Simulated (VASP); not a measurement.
Input of a VASP 6.6.1 run:

Contents of INCAR:

```
SYSTEM = AlNi3
PREC = Accurate
ENCUT = 520
EDIFF = 1E-6
ISMEAR = 1
SIGMA = 0.1
LREAL = .FALSE.
LASPH = .TRUE.
NELM = 150
ALGO = Normal
ISIF = 2
LWAVE = .FALSE.
LCHARG = .TRUE.
ISPIN = 2
MAGMOM = 1 1 1 0
LORBIT = 11
LMAXMIX = 4
GGA = PE
LELF = .TRUE.
LVHAR = .TRUE.
NBANDS = 28
```

KPOINTS

```
regular mesh
0
G
  6 6 6
  0 0 0
```

Contents of POSCAR:

```
AlNi3
1.0
    3.5230547267      0.0000000000      0.0000000000
    0.0000000000      3.5230547267      0.0000000000
    0.0000000000      0.0000000000      3.5230547267
Ni Al
3 1
Direct
    0.5026850000      0.4964100000      0.0135770000
    0.5005900000      0.0062450000      0.4979510000
   -0.0162060000      0.4975420000      0.5045350000
   -0.0001420000     -0.0006570000     -0.0019820000
```

Potentials or basis: VASP PAW PBE potentials, release 64 (Ni, Al).

Run with:

```sh
$ cat potpaw_PBE.64/Ni/POTCAR potpaw_PBE.64/Al/POTCAR > POTCAR
$ mpirun -np 1 vasp_std > vasp.out
```

Problem. Estimate the net moment.

Solution. 0.76 μB per cell.

Problem. What does it give for the largest force?

Solution. 0.667 eV/Å.

Stress tensor (GPa, compression positive):
```
 7.66  0.18  0.23
 0.18  7.77 -0.20
 0.23 -0.20  7.77
```

Caveat: the cell stands under pressure.

Run time: the PBE single point behind this (4 atoms in its input) took 1.9 min of wall time on one MPI rank of Intel Xeon 6975P-C (Granite Rapids). The host was shared, so the time is rough.
